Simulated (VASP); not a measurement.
# Fe (P6_3/mmc) in VASP: notebook

The runs below take Fe through single point, with PBEsol.

Everything below comes from runs of VASP 6.6.1. Logs are shortened: lines on timing, memory, paths and dates and some standing lists are left out, and cuts for length are marked.

**1. The cell of the first run**

It takes space group P6_3/mmc (No. 194, hexagonal). The conventional cell has a = 2.434 Å, b = 2.434 Å, c = 3.842 Å, α = 90.00°, β = 90.00°, γ = 120.00°. Within 3.1 Å of Fe (site symmetry -6m2) lie 12 Fe at 2.38 to 2.43 Å.

This isn't the form of Fe at room conditions, which is bcc.

**2. Single point, PBEsol**

Contents of INCAR:

```
SYSTEM = Fe
ALGO     = Fast           ! electronic algorithm
EDIFF    = 1E-6           ! SCF threshold, eV
ENCUT    = 520            ! plane-wave cutoff, eV
GGA      = PS             ! functional
ISIF     = 2              ! what is computed and relaxed
ISMEAR   = 0              ! smearing method
LASPH    = .TRUE.         ! aspherical terms in the spheres
LCHARG   = .FALSE.        ! write CHGCAR
LREAL    = .FALSE.        ! projectors in reciprocal space
LWAVE    = .FALSE.        ! write WAVECAR
NBANDS   = 15             ! bands
NELM     = 60             ! most SCF steps
PREC     = Accurate       ! precision mode
SIGMA    = 0.15           ! smearing width, eV
```

Contents of KPOINTS:

```
k-points
0
G
  24 24 14
  0 0 0
```

Contents of POSCAR:

```
Fe
1.0
    2.4341575853      0.0000000000      0.0000000000
   -1.2170787927      2.1080423057      0.0000000000
    0.0000000000      0.0000000000      3.8419344700
Fe
2
Direct
    0.3333333333      0.6666666667      0.2500000000
    0.6666666667      0.3333333333      0.7500000000
```

Potentials or basis: VASP PAW PBE potentials, release 64 (Fe).

Launch:

```bash
$ cat potpaw_PBE.64/Fe/POTCAR > POTCAR
$ mpirun -np 1 vasp_std > vasp.out
```

OUTCAR:

```text
SYSTEM = Fe
   EDIFF = 1E-6
   ENCUT = 520
   GGA = PS
   ISIF = 2
   ISMEAR = 0
   LASPH = .TRUE.
   LREAL = .FALSE.
   NELM = 60
   PREC = Accurate

 ion  position               nearest neighbor table
   1  0.333  0.667  0.250-   2 2.38   2 2.38   2 2.38   2 2.38   2 2.38   2 2.38
   2  0.667  0.333  0.750-   1 2.38   1 2.38   1 2.38   1 2.38   1 2.38   1 2.38

  LATTYP: Found a hexagonal cell.
 ALAT       =     2.4341575853
 C/A-ratio  =     1.5783425417

  Lattice vectors:

 A1 = (   2.4341575853,   0.0000000000,   0.0000000000)
 A2 = (  -1.2170787927,   2.1080423057,   0.0000000000)
 A3 = (   0.0000000000,   0.0000000000,   3.8419344700)

Analysis of symmetry for initial positions (statically):
=====================================================================
 Subroutine PRICEL returns:
 Original cell was already a primitive cell.

 Routine SETGRP: Setting up the symmetry group for a
 hexagonal supercell.

 Subroutine GETGRP returns: Found 24 space group operations
 (whereof 12 operations were pure point group operations)
 out of a pool of 24 trial point group operations.

The static configuration has the point symmetry D_3d.
 The point group associated with its full space group is D_6h.

Analysis of symmetry for dynamics (positions and initial velocities):
=====================================================================
 Subroutine PRICEL returns:
 Original cell was already a primitive cell.

 Routine SETGRP: Setting up the symmetry group for a
 hexagonal supercell.

 Subroutine GETGRP returns: Found 24 space group operations
 (whereof 12 operations were pure point group operations)
 out of a pool of 24 trial point group operations.

The dynamic configuration has the point symmetry D_3d.
 The point group associated with its full space group is D_6h.

 Subroutine INISYM returns: Found 24 space group operations
 (whereof 12 operations are pure point group operations),
 and found     1 'primitive' translations

----------------------------------------------------------------------------------------

                                     Primitive cell

  volume of cell :      19.7141

  direct lattice vectors                    reciprocal lattice vectors
     2.434157585  0.000000000  0.000000000     0.410819746  0.237186891  0.000000000
    -1.217078793  2.108042306  0.000000000     0.000000000  0.474373781  0.000000000
     0.000000000  0.000000000  3.841934470     0.000000000  0.000000000  0.260285543

  length of vectors
     2.434157585  2.434157585  3.841934470     0.474373781  0.474373781  0.260285543

  position of ions in fractional coordinates (direct lattice)
     0.333333333  0.666666667  0.250000000
     0.666666667  0.333333333  0.750000000

  ion indices of the primitive-cell ions
   primitive index   ion index
                 1           1
                 2           2

----------------------------------------------------------------------------------------

 KPOINTS: k-points

Automatic generation of k-mesh.
 Grid dimensions read from file:
 generate k-points for:   24   24   14

 Generating k-lattice:

  Cartesian coordinates                     Fractional coordinates (reciprocal lattice)
     0.017117489  0.009882787  0.000000000     0.041666667 -0.000000000  0.000000000
     0.000000000  0.019765574  0.000000000     0.000000000  0.041666667  0.000000000
     0.000000000  0.000000000  0.018591825     0.000000000  0.000000000  0.071428571

  Length of vectors
     0.019765574  0.019765574  0.018591825

  Shift w.r.t. Gamma in fractional coordinates (k-lattice)
     0.000000000  0.000000000  0.000000000

 Subroutine IBZKPT returns following result:
 ===========================================

 Found    488 irreducible k-points:

 Following reciprocal coordinates:
            Coordinates               Weight
  0.000000  0.000000  0.000000      1.000000
  0.041667  0.000000  0.000000      6.000000
  0.083333  0.000000  0.000000      6.000000
  0.125000  0.000000  0.000000      6.000000
  0.166667  0.000000  0.000000      6.000000
  0.208333  0.000000  0.000000      6.000000
[... 16 lines left out ...]
  0.416667  0.041667  0.000000     12.000000
  0.458333  0.041667  0.000000     12.000000
 [... further k-points ...]
   k-points           NKPTS =    488   k-points in BZ     NKDIM =    488   number of bands    NBANDS=     15
   number of dos      NEDOS =    301   number of ions     NIONS =      2
   total plane-waves  NPLWV =   9720
   dimension x,y,z NGX =    18 NGY =   18 NGZ =   30
   dimension x,y,z NGXF=    36 NGYF=   36 NGZF=   60
   ions per type =               2
   NGX,Y,Z   is equivalent  to a cutoff of  12.29, 12.29, 12.98 a.u.
   NGXF,Y,Z  is equivalent  to a cutoff of  24.59, 24.59, 25.96 a.u.
 SYSTEM =  Fe
   PREC   = accura    normal or accurate (medium, high low for compatibility)
   ISTART =      0    job   : 0-new  1-cont  2-samecut
   ICHARG =      2    charge: 1-file 2-atom 10-const
   ISPIN  =      1    spin polarized calculation?
   LNONCOLLINEAR =      F non collinear calculations
   LSORBIT =      F    spin-orbit coupling
   LASPH  =      T    aspherical Exc in radial PAW
   ENCUT  =  520.0 eV  38.22 Ry    6.18 a.u.   4.53  4.53  7.14*2*pi/ulx,y,z
   NELM   =     60;   NELMIN=  2; NELMDL= -5     # of ELM steps
   EDIFF  = 0.1E-05   stopping-criterion for ELM
   LREAL  =      F    real-space projection
   EDIFFG = 0.1E-04   stopping-criterion for IOM
   NSW    =      0    number of steps for IOM
   IBRION =     -1    ionic relax: 0-MD 1-quasi-New 2-CG
   NFREE  =      0    steps in history (QN), initial steepest desc. (CG)
   ISIF   =      2    stress and relaxation
   ISYM   =      2    0-nonsym 1-usesym 2-fastsym
   POTIM  = 0.5000    time-step for ionic-motion
   TEBEG  =    0.0;   TEEND  =   0.0 temperature during run
   PSTRESS=    0.0 pullay stress
   NELECT =      16.0000    total number of electrons
   NUPDOWN=      -1.0000    fix difference up-down
   EMIN   =  10.00;   EMAX   =-10.00  energy-range for DOS
   EFERMI =   0.00;   METHOD = LEGACY
   ISMEAR =     0;   SIGMA  =   0.15  broadening in eV -4-tet -1-fermi 0-gaus
   EFERMI_NEDOS =   21; number of points for ismear=-14 and -15
   IALGO  =     68    algorithm
   IMIX   =      4    mixing-type and parameters
     AMIX     =   0.40;   BMIX     =  1.00
     AMIX_MAG =   1.60;   BMIX_MAG =  1.00
  volume/ion in A,a.u.               =       9.86        66.52
  Fermi-wavevector in a.u.,A,eV,Ry     =   1.527058  2.885721 31.727505  2.331906
  Thomas-Fermi vector in A             =   2.635006
   LORBIT       =      0    0 simple, 1 ext, 2 COOP (PROOUT), +10 PAW based schemes
   GGA     = PS    functional components
   LHFCALC =     F    Hartree Fock is set to
   AEXX    =    0.0000 exact exchange contribution
   IVDW    =     0    specifies the selected vdW correction
   LEPSILON=     F    determine dielectric tensor
   LRPA    =     F    only Hartree local field effects (RPA)
 non-spin polarized calculation
 RMM-DIIS sequential band-by-band and
 Gauss-broadening in eV      SIGMA  =   0.15
  energy-cutoff  :      520.00
  volume of cell :       19.71
 maximum number of plane-waves:       549
   NGX =  9   NGY =  9   NGZ = 15

 number of electron      16.0000009 magnetization

 Free energy of the ion-electron system (eV)
  ---------------------------------------------------
  ext. energy  EPLUGINS =         0.00000000
  ---------------------------------------------------
  free energy    TOTEN  =       -17.88399882 eV

  energy without entropy =      -17.85607292  energy(sigma->0) =      -17.87003587

 E-fermi :   7.1221     XC(G=0): -14.1483

 val. band max:        7.1217493205   @ k =   0.4167   0.1250   0.3571
 cond. band min:       7.1225654244   @ k =   0.2917   0.1250   0.2143
 fundamental gap:      0.0008161039
 Fermi energy:         7.1221038163

 k-point     1 :       0.0000    0.0000    0.0000
  band No.  band energies     occupation
      1      -2.0271      2.00000
      2       1.9619      2.00000
      3       5.3794      2.00000
      4       5.3794      2.00000
      5       5.5268      2.00000
      6       5.8750      2.00000
      7       5.8750      2.00000
      8       6.2277      2.00000
      9       6.2277      2.00000
     10       7.6670      0.00000
     11       7.8748      0.00000
     12       7.8748      0.00000
     13      16.2399      0.00000
     14      29.2631      0.00000
     15      33.0385      0.00000

 k-point     2 :       0.0417    0.0000    0.0000
  band No.  band energies     occupation
      1      -1.9606      2.00000
      2       2.0061      2.00000
      3       5.2621      2.00000
      4       5.4178      2.00000
      5       5.6291      2.00000
      6       5.8547      2.00000
      7       5.9085      2.00000
      8       6.1854      2.00000
      9       6.2006      2.00000
     10       7.0551      1.47214
     11       7.8882      0.00000
     12       8.5656      0.00000
     13      16.2425      0.00000
     14      29.0353      0.00000
     15      32.0388      0.00000

 k-point     3 :       0.0833    0.0000    0.0000
  band No.  band energies     occupation
      1      -1.7629      2.00000
      2       2.1335      2.00000
      3       5.0721      2.00000
      4       5.5313      2.00000
      5       5.7527      2.00000
      6       5.8247      2.00000
      7       5.9839      2.00000
      8       6.0076      2.00000
      9       6.1239      2.00000
     10       6.5267      2.00000
     11       7.9249      0.00000
     12       9.4066      0.00000
     13      16.2513      0.00000
     14      28.2002      0.00000
     15      30.8667      0.00000
[... 343 lines left out ...]
 k-point    23 :       0.4167    0.0417    0.0000
  band No.  band energies     occupation
      1       2.2734      2.00000
      2       2.5785      2.00000
      3       2.8454      2.00000
      4       4.7731      2.00000
      5       5.0778      2.00000
      6       5.5546      2.00000
      7       5.9491      2.00000
      8       7.8886      0.00000
      9       8.0509      0.00000
     10       8.2471      0.00000
     11       9.2142      0.00000
     12      13.2623      0.00000
     13      17.9200      0.00000
     14      19.1131      0.00000
     15      22.8557      0.00000

 k-point    24 :       0.4583    0.0417    0.0000
  band No.  band energies     occupation
      1       2.3780      2.00000
      2       2.5274      2.00000
      3       2.7747      2.00000
      4       4.9069      2.00000
      5       5.0495      2.00000
      6       5.5245      2.00000
      7       6.0050      2.00000
      8       7.9790      0.00000
      9       8.1705      0.00000
     10       8.2533      0.00000
     11       9.8483      0.00000
     12      12.3283      0.00000
     13      18.6428      0.00000
     14      19.4228      0.00000
     15      22.5946      0.00000

 [... further k-points ...]

------------------------ aborting loop because EDIFF is reached ----------------------------------------

  FORCE on cell =-STRESS in cart. coord.  units (eV):
  Direction    XX          YY          ZZ          XY          YZ          ZX
  --------------------------------------------------------------------------------------
  -------------------------------------------------------------------------------------
  Total       -0.2236646     -0.2236646     -0.1404308      0.0000000      0.0000000      0.0000000
  in kB      -18.1773221    -18.1773221    -11.4128710      0.0000000      0.0000000      0.0000000
  external PRESSURE =     -15.9225051 kB  Pullay stress =       0.0000000 kB

 VOLUME and BASIS-vectors are now :
 -----------------------------------------------------------------------------
  energy-cutoff  :      520.00
  volume of cell :       19.71
      direct lattice vectors                 reciprocal lattice vectors
     2.434157585  0.000000000  0.000000000     0.410819746  0.237186891  0.000000000
    -1.217078793  2.108042306  0.000000000     0.000000000  0.474373781  0.000000000
     0.000000000  0.000000000  3.841934470     0.000000000  0.000000000  0.260285543

 POSITION                                       TOTAL-FORCE (eV/Angst)
 -----------------------------------------------------------------------------------
     -0.00000      1.40536      0.96048        -0.000000      0.000000      0.000000
      1.21708      0.70268      2.88145         0.000000     -0.000000      0.000000
 -----------------------------------------------------------------------------------
    total drift:                                0.000000     -0.000000     -0.000000

  FREE ENERGIE OF THE ION-ELECTRON SYSTEM (eV)
  ---------------------------------------------------
  free  energy   TOTEN  =       -17.8839988235 eV

  energy  without entropy=      -17.8560729248  energy(sigma->0) =      -17.87003587
```

Run time: 2.6 min. Hardware: 1 thread of Intel Xeon Platinum 8175M at 2.50GHz (Skylake/Cascade Lake), shared host; peak memory 0.23 GiB.

Results:

```
Free energy            : -17.8840 eV
Pressure               : -1.6 GPa
Band gap on the k mesh : zero (bands 8 and 9 overlap by 1.97 eV)
```

Caveat: the PAW data sets were made with another functional, which shifts forces and pressure a little; the run has no spin polarisation.

(Part 1 of 2 ends here.)
